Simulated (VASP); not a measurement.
# Li4Mn5Sn2O12 (a cell with a defect) in VASP: notebook

Runs on Li4Mn5Sn2O12 (a cell with a defect). Level: PBEsol. Tasks: single point.

Everything below comes from runs of VASP 6.6.1. Logs are shortened: lines on timing, memory, paths and dates and some standing lists are left out, and cuts for length are marked.

**1. The cell of the first run**

The cell holds a defect, 23 atoms: a = 5.392 Å, b = 5.392 Å, c = 10.262 Å, α = 94.90°, β = 94.90°, γ = 119.69°.

**2. Single point, PBEsol, collinear spin, ferromagnetic start**

INCAR reads:

```
SYSTEM = Li4Mn5Sn2O12
ALGO = Normal
EDIFF = 1E-6
ENCUT = 520
GGA = PS
ISIF = 2
ISMEAR = -1
ISPIN = 2
LASPH = .True.
LCHARG = .False.
LMAXMIX = 4
LORBIT = 11
LREAL = Auto
LWAVE = .False.
MAGMOM = 0 0 0 0 3.5 3.5 3.5 3.5 3.5 0 0 0 0 0 0 0 0 0 0 0 0 0 0
NBANDS = 110
NELECT = 178.0
NELM = 150
PREC = Accurate
SIGMA = 0.05
```

KPOINTS reads:

```
k-points
0
Gamma
  2 2 1
  0 0 0
```

POSCAR reads:

```
Li4Mn5Sn2O12
1.0
    2.7086270000     -4.6622240000      0.0000000000
    2.7086270000      4.6622240000      0.0000000000
   -1.7435060000      0.0000000000     10.1124760000
Li Mn Sn O
4 5 2 12
Direct
    0.6005199745      0.6795380569      0.7186667242
    0.8553287120      0.6196257513      0.2223688837
    0.1628667791      0.3034863632      0.2483368069
    0.8804142645      0.0384126790      0.5317787652
    0.0667964413      0.9373466336     -0.0315748586
    0.4795271532     -0.0424125906      0.2423738756
    0.9687414898      0.4718112694      0.7325011204
    0.4198330725      0.5535460816     -0.0151298258
    0.5729474280      0.4166271825      0.4720307865
    0.2427309023      0.7416773278      0.5005401249
    0.7786383257      0.2445584531      0.0081780169
    0.2194404400      0.0418427957      0.3598030789
    0.9023575920      0.7050054270      0.6242289228
    0.4239765285      0.8924439381      0.8944001449
    0.1266017587      0.6263846949      0.1080348670
    0.5213265900      0.6746010787      0.3721937140
    0.2533652820      0.4478218332      0.6002585321
    0.7249035671      0.5453540645      0.8931739368
    0.4203478408      0.2871925055      0.1080941997
    0.8366834319      0.4095267788      0.3681195387
    0.6292119321      0.1373222246      0.5690001143
    0.0417169687      0.2372459695      0.8642393811
    0.8061701606      0.9875213784      0.1435850132
```

Potentials or basis: VASP PAW PBE potentials, release 64 (Li_sv, Mn_pv, Sn_d, O).

The run is started by

```bash
cat potpaw_PBE.64/Li_sv/POTCAR potpaw_PBE.64/Mn_pv/POTCAR potpaw_PBE.64/Sn_d/POTCAR potpaw_PBE.64/O/POTCAR > POTCAR
mpirun -np 1 vasp_std > vasp.out
```

OUTCAR:

```text
SYSTEM = Li4Mn5Sn2O12
   EDIFF = 1E-6
   ENCUT = 520
   GGA = PS
   ISIF = 2
   ISMEAR = -1
   ISPIN = 2
   LASPH = .True.
   LORBIT = 11
   LREAL = Auto
   NELECT = 178.0
   NELM = 150
   PREC = Accurate

 ion  position               nearest neighbor table
   1  0.601  0.680  0.719-  17 1.89  13 1.92  18 2.16   7 2.72   9 2.75  10 2.98
   2  0.855  0.620  0.222-  20 1.93  15 1.94  19 2.26  11 2.71
   3  0.163  0.303  0.248-  23 1.96  12 2.01  19 2.11  16 2.16   9 2.84  11 2.97
   4  0.880  0.038  0.532-  21 1.74  17 2.12  13 2.15   7 2.80   9 2.89  10 2.96  10 3.10
   5  0.067  0.937  0.968-  18 2.02  22 2.06  19 2.18  14 2.24  15 2.42  23 2.45  11 2.80   8 2.88
                             8 3.08   7 3.14  11 3.31  11 3.34
   6  0.480  0.958  0.242-  23 2.05  12 2.11  15 2.12  16 2.19  20 2.39  19 2.46   9 3.08  11 3.10
                            10 3.10   8 3.16
   7  0.969  0.472  0.733-  13 1.89  22 2.07  17 2.18  21 2.26  18 2.32   1 2.72   4 2.80  10 3.00
                             5 3.14   9 3.17  11 3.22
   8  0.420  0.554  0.985-  18 1.98  19 1.99  22 2.09  14 2.11  15 2.26  23 2.53   5 2.88  11 3.05
                             5 3.08  11 3.12   6 3.16  11 3.21
   9  0.573  0.417  0.472-  20 1.86  16 1.91  21 2.00  13 2.09  12 2.11  17 2.32   1 2.75   3 2.84
                             4 2.89  10 3.07   6 3.08  10 3.11   7 3.17  10 3.22
  10  0.243  0.742  0.501-  17 1.98  21 2.12  16 2.22  20 2.24  13 2.26  12 2.30   4 2.96   1 2.98
                             7 3.00   9 3.07   4 3.10   6 3.10   9 3.11   9 3.22
  11  0.779  0.245  0.008-  14 2.07  15 2.07  23 2.09  22 2.14  18 2.20  19 2.36   2 2.71   5 2.80
                             3 2.97   8 3.05   6 3.10   8 3.12   8 3.21   7 3.22   5 3.31   5 3.34
  12  0.219  0.042  0.360-   3 2.01   6 2.11   9 2.11  10 2.30
  13  0.902  0.705  0.624-   7 1.89   1 1.92   9 2.09   4 2.15  10 2.26
  14  0.424  0.892  0.894-  11 2.07   8 2.11   5 2.24
  15  0.127  0.626  0.108-   2 1.94  11 2.07   6 2.12   8 2.26   5 2.42
  16  0.521  0.675  0.372-   9 1.91   3 2.16   6 2.19  10 2.22
  17  0.253  0.448  0.600-   1 1.89  10 1.98   4 2.12   7 2.18   9 2.32
  18  0.725  0.545  0.893-   8 1.98   5 2.02   1 2.16  11 2.20   7 2.32
  19  0.420  0.287  0.108-   8 1.99   3 2.11   5 2.18   2 2.26  11 2.36   6 2.46
  20  0.837  0.410  0.368-   9 1.86   2 1.93  10 2.24   6 2.39
  21  0.629  0.137  0.569-   4 1.74   9 2.00  10 2.12   7 2.26
  22  0.042  0.237  0.864-   5 2.06   7 2.07   8 2.09  11 2.14
  23  0.806  0.988  0.144-   3 1.96   6 2.05  11 2.09   5 2.45   8 2.53

  LATTYP: Found a base centered monoclinic cell.
 ALAT       =     5.4172540000
 B/A-ratio  =     1.7212499174
 C/A-ratio  =     1.8942577730
 COS(beta)  =    -0.1699046126

  Lattice vectors:

 A1 = (   2.7086270000,  -4.6622240000,   0.0000000000)
 A2 = (   2.7086270000,   4.6622240000,   0.0000000000)
 A3 = (  -1.7435060000,   0.0000000000,  10.1124760000)

Analysis of symmetry for initial positions (statically):
=====================================================================
 Subroutine PRICEL returns:
 Original cell was already a primitive cell.

 Routine SETGRP: Setting up the symmetry group for a
[... 206 lines left out ...]
 fundamental gap:      0.1464462785
 Fermi energy:         6.3527209388

 spin component 1

 k-point     1 :       0.0000    0.0000    0.0000
  band No.  band energies     occupation
      1     -44.6071      1.00000
      2     -44.5312      1.00000
      3     -44.4978      1.00000
      4     -44.4970      1.00000
      5     -44.4300      1.00000
      6     -44.3111      1.00000
[... 405 lines left out ...]
    100       6.0701      0.99650
    101       6.2853      0.79391
 Fermi energy:         6.3527209388

 spin component 2

 k-point     1 :       0.0000    0.0000    0.0000
  band No.  band energies     occupation
      1     -40.8780      1.00000
      2     -40.5404      1.00000
      3     -40.0912      1.00000
      4     -39.9884      1.00000
      5     -39.9736      1.00000
      6     -39.9054      1.00000
[... 405 lines left out ...]
    100       8.7583      0.00000
    101       8.9145      0.00000
 [bands above 101 left out]

------------------------ aborting loop because EDIFF is reached ----------------------------------------

  FORCE on cell =-STRESS in cart. coord.  units (eV):
  Direction    XX          YY          ZZ          XY          YZ          ZX
  --------------------------------------------------------------------------------------
  -------------------------------------------------------------------------------------
  Total        6.6285761      8.9813461      7.6010768      0.7394397     -0.0789656     -0.0849223
  in kB       41.5815805     56.3406919     47.6821536      4.6385633     -0.4953573     -0.5327240
  external PRESSURE =      48.5348087 kB  Pullay stress =       0.0000000 kB

 VOLUME and BASIS-vectors are now :
 -----------------------------------------------------------------------------
  energy-cutoff  :      520.00
  volume of cell :      255.41
      direct lattice vectors                 reciprocal lattice vectors
     2.708627000 -4.662224000  0.000000000     0.184595369 -0.107244954  0.031826343
     2.708627000  4.662224000  0.000000000     0.184595369  0.107244954  0.031826343
    -1.743506000  0.000000000 10.112476000     0.000000000  0.000000000  0.098887750

 POSITION                                       TOTAL-FORCE (eV/Angst)
 -----------------------------------------------------------------------------------
      2.21420      0.36840      7.26750         0.040091      0.095980      0.837588
      3.60740     -1.09890      2.24870         0.216041      0.978217      0.703452
      0.83020      0.65560      2.51130         0.026567     -0.337177      0.151781
      1.56160     -3.92560      5.37760         0.731133     -0.971134     -0.613420
      1.03139      4.05870      9.79318         0.495601     -1.817128      0.423039
      3.47003      2.22882      2.45100         0.203546      0.290910      0.554678
[... 15 lines left out ...]
     -0.75120      0.91160      8.73960        -0.308003      0.500002      0.072984
      4.60810      0.84550      1.45200        -0.164404      0.316364     -0.671564
 -----------------------------------------------------------------------------------
    total drift:                                0.000134      0.006914     -0.002354

  FREE ENERGIE OF THE ION-ELECTRON SYSTEM (eV)
  ---------------------------------------------------
  free  energy   TOTEN  =      -156.2109510096 eV

  energy  without entropy=     -156.1686692002  energy(sigma->0) =     -156.18981010

 total charge

# of ion       s       p       d       tot
------------------------------------------
    1        2.024   0.066   0.000   2.091
    2        2.023   0.066   0.000   2.089
    3        2.020   0.060   0.000   2.081
    4        2.027   0.073   0.000   2.100
    5        0.236   6.214   4.979  11.430
    6        0.232   6.200   4.938  11.370
[... 15 lines left out ...]
   22        1.566   3.431   0.000   4.997
   23        1.570   3.408   0.000   4.978
--------------------------------------------------
tot         30.165  74.653  45.399 150.218

 magnetization (x)

# of ion       s       p       d       tot
------------------------------------------
    1       -0.000   0.001   0.000   0.001
    2        0.001   0.003   0.000   0.004
    3        0.001   0.002   0.000   0.003
    4        0.001   0.002   0.000   0.003
    5        0.034   0.034   4.284   4.352
    6        0.037   0.029   4.249   4.316
[... 15 lines left out ...]
   22        0.016   0.143   0.000   0.159
   23        0.013   0.123   0.000   0.136
--------------------------------------------------
tot          0.381   1.255  20.428  22.063
```

OSZICAR:

```text
N       E                     dE             d eps       ncg     rms          rms(c)
DAV:   1     0.275463336126E+04    0.27546E+04   -0.85922E+04  1856   0.212E+03
[... 24 lines left out ...]
DAV:  26    -0.156210998083E+03    0.11618E-03   -0.39971E-04  2256   0.127E-01    0.133E-01
DAV:  27    -0.156210948159E+03    0.49924E-04   -0.30455E-04  2336   0.136E-01    0.758E-02
DAV:  28    -0.156210960889E+03   -0.12730E-04   -0.11195E-04  2104   0.487E-02    0.379E-02
DAV:  29    -0.156210956656E+03    0.42329E-05   -0.19507E-05  1896   0.251E-02    0.295E-02
DAV:  30    -0.156210953278E+03    0.33783E-05   -0.59257E-06  1936   0.161E-02    0.224E-02
DAV:  31    -0.156210951786E+03    0.14922E-05   -0.35002E-06  1482   0.142E-02    0.128E-02
DAV:  32    -0.156210951010E+03    0.77596E-06   -0.18898E-06  1254   0.805E-03
   1 F= -.15621095E+03 E0= -.15618981E+03  d E =-.422818E-01  mag=    23.4720
```

stdout:

```text
POSCAR found type information on POSCAR LiMnSnO
 POSCAR found :  4 types and      23 ions
 scaLAPACK will be used
 -----------------------------------------------------------------------------
|                                                                             |
|                                                                             |
|     You enforced a specific xc type in the INCAR file but a different       |
|     I HOPE YOU KNOW WHAT YOU ARE DOING!                                     |
|                                                                             |
 -----------------------------------------------------------------------------

 LDA part: xc-table for (Slater+PW92), standard interpolation
 POSCAR, INCAR and KPOINTS ok, starting setup
 FFT: planning ... GRIDC
 FFT: planning ... GRID_SOFT
 FFT: planning ... GRID
 WAVECAR not read
 entering main loop
 the old and the new charge density differ
 old charge density:   177.00000 new  178.00000
    0.474E+01
```

It took 13 min on 1 thread of Intel Xeon Platinum 8488C (Sapphire Rapids), shared host; peak memory 0.54 GiB.

What came out:

| Property | Result |
| --- | --- |
| Free energy | -156.2110 eV |
| Largest force | 2.835 eV/Å |
| Net moment | 23.47 μB per cell |
| Site moments | Li +0.00; Mn +4.35, +4.32, +4.26, +4.17, +3.66; Sn +0.05, +0.06; O +0.11, +0.10, +0.09, +0.07, +0.05, +0.08, +0.16, +0.14 (each value once) μB |
| Valence electrons inside the program's atomic spheres | Li 2.09, 2.08, 2.10 (each value once); Mn 11.43, 11.37, 11.44, 11.50, 11.60; Sn 12.28, 12.37; O 4.95, 5.02, 4.96, 5.00, 4.98, 5.01, 4.99 (each value once) |

Forces in eV/Å, atoms in the order of the input:
```
Li   0.040  0.096  0.838
Li   0.216  0.978  0.703
Li   0.027 -0.337  0.152
Li   0.731 -0.971 -0.613
Mn   0.496 -1.817  0.423
Mn   0.204  0.291  0.555
Mn  -0.821 -1.084  0.735
Mn   0.679  1.192  0.378
Mn  -1.335 -0.326 -0.130
Sn   0.619  1.880 -2.030
Sn  -0.870  1.498 -1.013
O   -0.441 -1.257  0.597
O    1.388  0.874 -0.787
O   -0.593 -0.190 -0.064
O   -0.184 -0.176  0.263
O   -0.378  1.100  0.325
O    0.015 -0.720  0.635
O    0.221 -0.551 -0.751
O    0.435 -1.235 -0.347
O    1.257 -0.955 -0.462
O   -1.233  0.896  1.191
O   -0.308  0.500  0.073
O   -0.164  0.316 -0.672
```

Caveat: the k points lie up to 0.68 Å⁻¹ apart; the cell carries a net charge on a neutralising background, which shifts energy and pressure; the cell is charged against a uniform background, so pressure and absolute levels hang on convention; the cutoff is under 1.25 times the usual one of these potentials, so pressure, stress and relaxed cells hold a basis-set (Pulay) error; the PAW data sets were made with another functional, which shifts forces and pressure a little; spin-orbit coupling is left out, which moves the levels of the heavy elements; semilocal functionals often make such compounds metallic where correlation or magnetic order opens a gap, which also shifts bond lengths; the run started ferromagnetic, and an antiferromagnetic order may lie lower in energy.

**3. Single point, PBEsol, collinear spin, ferromagnetic start**

INCAR reads:

```
ALGO = Normal
EDIFF = 1E-6
ENCUT = 520
GGA = PS
ISIF = 2
ISMEAR = -1
ISPIN = 2
LASPH = T
LCHARG = F
LMAXMIX = 4
LORBIT = 11
LREAL = Auto
LWAVE = F
MAGMOM = 0 0 0 0 3.5 3.5 3.5 3.5 3.5 0 0 0 0 0 0 0 0 0 0 0 0 0 0
NBANDS = 110
NELECT = 178.0
NELM = 150
PREC = Accurate
SIGMA = 0.05
```

KPOINTS reads:

```
k-points
0
Gamma
  2 2 1
```

POSCAR reads:

```
Li4Mn5Sn2O12
1.0
    2.7086270000     -4.6622240000      0.0000000000
    2.7086270000      4.6622240000      0.0000000000
   -1.7435060000      0.0000000000     10.1124760000
Li Mn Sn O
4 5 2 12
Direct
    0.7553274576      0.9667930586      0.7341426571
    0.7715963922      0.6214534561      0.2542305168
    0.1710779452      0.3225507187      0.2522824282
    0.8482097615      0.0059722371      0.4924906620
    0.0152449295      0.9684166347      0.0058343773
    0.4921242632      0.0250295891      0.2411674450
    1.0534777014      0.5384445327      0.7325604530
    0.3323150571      0.6114307752     -0.0110952056
    0.5514657509      0.4055482661      0.5295043469
    0.2566573310      0.7761518898      0.4910765672
    0.6232627634      0.2396904597     -0.0475946741
    0.2327508970      0.0800126330      0.3788686371
    0.9207465828      0.7765450172      0.6150422508
    0.1844816275      0.8619051061      0.8931838256
    0.1421617380      0.7298426388      0.1368705350
    0.5561087141      0.7903316943      0.3675954336
    0.2443888303      0.4716408885      0.6155169120
    0.6125327767      0.7691747571      0.8787066590
    0.4462696305      0.3944059705      0.1100521771
    0.8591051756      0.4296749294      0.4063792092
    0.6059254851      0.0877822127      0.6138753753
    0.0185941431      0.2812370363      0.8583456712
    0.7654893785      1.0484659150      0.1129495882
```

Potentials or basis: VASP PAW PBE potentials, release 64 (Li_sv, Mn_pv, Sn_d, O).

The run is started by

```bash
cat potpaw_PBE.64/Li_sv/POTCAR potpaw_PBE.64/Mn_pv/POTCAR potpaw_PBE.64/Sn_d/POTCAR potpaw_PBE.64/O/POTCAR > POTCAR
mpirun -np 1 vasp_std > vasp.out
```

Wall time 14 min (1 thread of Intel Xeon Platinum 8488C (Sapphire Rapids), shared host); peak memory 0.53 GiB.

The run converged. Its results:

| Property | Result |
| --- | --- |
| Free energy | -155.4184 eV |
| Largest force | 2.827 eV/Å |
| Net moment | 13.35 μB per cell |
| Site moments | Li -0.00, +0.00 (each value once); Mn +3.65, +3.98, +3.79, -3.58, +4.09; Sn +0.04, +0.00; O +0.05, +0.04, +0.02, +0.10, -0.00, +0.03, +0.11, +0.00 (each value once) μB |
| Valence electrons inside the program's atomic spheres | Li 2.14, 2.07, 2.06, 2.11; Mn 11.57, 11.48, 11.59, 11.40 (each value once); Sn 12.38, 12.20; O 4.97, 4.96, 5.04, 4.95, 5.01, 5.02, 4.98 (each value once) |

Forces on the atoms (eV/Å):
```
Li  -0.451 -1.245  0.196
Li   0.431  0.173  0.134
Li   0.067  0.333 -0.022
Li   1.360  0.088  0.564
Mn  -1.596  2.128  0.914
Mn   0.264 -0.072  0.605
Mn  -0.261  1.941  1.887
Mn   0.213  0.356  0.546
Mn   0.842 -0.272 -0.407
Sn  -1.333  0.553 -0.462
Sn   0.708 -0.252 -0.183
O    0.531 -0.195  0.523
O   -0.492 -1.285  0.318
O   -0.131 -1.558 -1.164
O   -0.036  0.292 -0.980
O   -1.825 -0.014 -0.433
O    1.085 -1.828 -1.864
O    0.047 -0.493  0.753
O   -1.207  0.079  0.144
O   -0.195  0.155 -1.476
O    0.436  1.341 -0.211
O    1.072 -0.330  0.177
O    0.470  0.104  0.443
```

Levels at points of the mesh, in eV from the Fermi level:
Spin up:
```tsv
k point	band 92	band 93	band 94	band 95	band 96	band 97	band 98	band 99
(0.00, 0.00, 0.00)	-1.03	-0.92	-0.40	-0.24	-0.17	0.43	0.78	1.17
(0.50, 0.00, 0.00)	-1.19	-0.51	-0.45	-0.33	0.02	0.22	0.53	1.32
(0.00, 0.50, 0.00)	-0.98	-0.73	-0.44	-0.29	-0.08	0.33	0.64	1.23
(0.50, 0.50, 0.00)	-0.98	-0.55	-0.48	-0.41	0.01	0.14	0.46	1.21
```
Spin down:
```csv
k point,band 80,band 81,band 82,band 83,band 84,band 85
"(0.00, 0.00, 0.00)",-1.42,-1.22,-0.42,0.23,0.73,0.93
"(0.50, 0.00, 0.00)",-1.28,-0.84,-0.45,-0.06,0.76,0.90
"(0.00, 0.50, 0.00)",-1.11,-0.63,-0.49,0.00,0.78,0.88
"(0.50, 0.50, 0.00)",-1.58,-0.67,-0.38,0.14,0.84,0.86
```

Caveat: the k points lie up to 0.68 Å⁻¹ apart; the cell carries a net charge on a neutralising background, which shifts energy and pressure; the cell is charged against a uniform background, so pressure and absolute levels hang on convention; the cutoff is under 1.25 times the usual one of these potentials, so pressure, stress and relaxed cells hold a basis-set (Pulay) error; the atoms stand as in a frame of molecular dynamics; the PAW data sets were made with another functional, which shifts forces and pressure a little; spin-orbit coupling is left out, which moves the levels of the heavy elements; semilocal functionals often make such compounds metallic where correlation or magnetic order opens a gap, which also shifts bond lengths; the run started ferromagnetic, and an antiferromagnetic order may lie lower in energy.
